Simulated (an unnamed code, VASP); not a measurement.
# Tl3HBr2 in VASP and in the unnamed code

INCAR

```
PREC = Accurate
ENCUT = 600
EDIFF = 1E-6
ISMEAR = 0
SIGMA = 0.1
LREAL = F
LASPH = T
NELM = 80
ALGO = Normal
ISIF = 3
LWAVE = F
LCHARG = F
GGA = PE
IBRION = 2
NSW = 90
EDIFFG = -0.04
```

KPOINTS

```
regular mesh
0
Gamma
  3 3 4
```

POSCAR

```
Tl3HBr2
1.0
    6.7388850800      0.0000000000      0.0000000000
   -3.3694425400      5.8360456700      0.0000000000
    0.0000000000      0.0000000000      4.2059377100
Tl H Br
3 1 2
Direct
    0.5000000000      0.5000000000      0.5000000000
    0.5000000000      0.0000000000      0.5000000000
    0.0000000000      0.5000000000      0.5000000000
    0.0000000000      0.0000000000      0.0000000000
    0.6666666700      0.3333333300      0.0000000000
    0.3333333300      0.6666666700      0.0000000000
```

Input for the unnamed code:

```yaml
crystal:
  lattice:
    - [6.73888508, 0.0, 0.0]
    - [-3.36944254, 5.83604567, 0.0]
    - [0.0, 0.0, 4.20593771]
  atoms:
    - { symbol: Tl, position: [0.5, 0.5, 0.5] }
    - { symbol: Tl, position: [0.5, 0.0, 0.5] }
    - { symbol: Tl, position: [0.0, 0.5, 0.5] }
    - { symbol: H, position: [0.0, 0.0, 0.0] }
    - { symbol: Br, position: [0.66666667, 0.33333333, 0.0] }
    - { symbol: Br, position: [0.33333333, 0.66666667, 0.0] }
basis:
  ecutwfc: 420
kpoints:
  mp_grid: { grid: [3, 3, 4] }
hamiltonian:
  xc: pbe
scf:
  occupations: { method: gaussian, width: 0.1 }
  lower_state_search: "off"
output:
  forces: true
  stress: true
  eigenvalues: true
relax:
  adjacent_minimum: "off"
  f_tol: 0.04
  max_steps: 70
  cell: { stress_tol: 0.4 }
```

Change from the starting cell: species swapped into the ZrCo3B2 type (P6/mmm, No. 191).

Alike in both runs: task relaxation of cell and atoms; functional PBE; k mesh 3 × 3 × 4; occupations gaussian, width 0.1 eV; no spin polarisation.

```csv
,VASP,unnamed code
version,VASP 6.6.1,unnamed code
potentials or method,"VASP PAW PBE potentials, release 64 (Tl_d, H, Br), cutoff 600 eV","scalar-relativistic, plane waves, PAW"
valence electrons in the cell,54,54
```

|  | VASP | unnamed code | unnamed code less VASP |
| --- | --- | --- | --- |
| gap on the k mesh at the Fermi level, each at its own relaxed structure (eV) | none | none | - |
| relaxed volume (Å³/atom) | 43.44 | 43.37 | -0.074 |
| relaxed cell length with the largest relative difference (Å) | 4.623 | 4.670 | +0.0471 |

A gap of «none» marks a metal or a gap that the smearing closes.

The k mesh is coarse, so the values compare programs but aren't converged. Spin-orbit coupling is off throughout. Noted on VASP's run: the volume moved by over 15 %.

How long it took:

- unnamed code: 25 s of wall time on 1 thread of an Intel Xeon Platinum 8488C (Sapphire Rapids), started by `dft run input.yaml --threads 1 --pin off --max-ram 2048MiB --backend cpu --events-out ev --progress --plain --runs-dir out`.

Each run was timed once on a host shared with other jobs, which can slow it. The unnamed code's time covers its whole relaxation, of 9 steps. The unnamed code was a development build.
